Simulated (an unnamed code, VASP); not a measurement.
## Two plane-wave programs on BiN3

```xyz
4
Lattice="0.0000 2.8157 2.8157 2.8157 0.0000 2.8157 2.8157 2.8157 0.0000" Properties=species:S:1:pos:R:3 pbc="T T T"
Bi    0.0000    0.0000    0.0000
N     2.8157    2.8157    2.8157
N     1.4078    1.4078    1.4078
N     4.2235    4.2235    4.2235
```

Alike in both runs: functional r2SCAN; k mesh 6 × 6 × 6; occupations tetrahedron; no spin polarisation.

The unnamed code relaxed the structure, and its values are those at the end. VASP's run is a single point on that final structure, the one shown.

```csv
,VASP,unnamed code
version,VASP 6.6.1,unnamed code
potentials or method,"VASP PAW PBE potentials, release 64 (Bi_d, N), cutoff 660 eV",PAW plane waves
valence electrons in the cell,30,30
```

The unnamed code gave:

| Property | Result |
| --- | --- |
| gap on the k mesh at the Fermi level (eV) | none |
| pressure (GPa) | 0.0 |

Problem. Which values does VASP return?

Solution. gap on the k mesh at the Fermi level (eV): none; pressure (GPa): 0.6.

VASP's potentials were made for PBE, not for r2SCAN. A gap of «none» marks a metal or a gap that the smearing closes. With one functional, cell and mesh, what is left measures potentials, basis and numerics. The unnamed code's warnings: band table not solved further, forces under tetrahedra, tetrahedron derivatives may miss energy slope.

Spin-orbit coupling is off throughout.

Time and hardware:

|  | unnamed code | VASP |
| --- | --- | --- |
| wall time | 17 s | not given |
| run on | 1 thread | 1 core |
| processor | Intel Xeon Platinum 8259CL (Skylake/Cascade Lake) | Intel Xeon Platinum 8259CL (Skylake/Cascade Lake) |
| launch command | `dft run input.yaml --threads 1 --pin off --max-ram 2560MiB --backend cpu --events-out ev --progress --plain --runs-dir out` | `mpirun -np 1 vasp_std > vasp.out` |

Each time is that of a single run on a host shared with other jobs, which can slow it. The unnamed code's time covers its whole relaxation, of 5 steps. The unnamed code was a development build. These times show the scale of the cost.
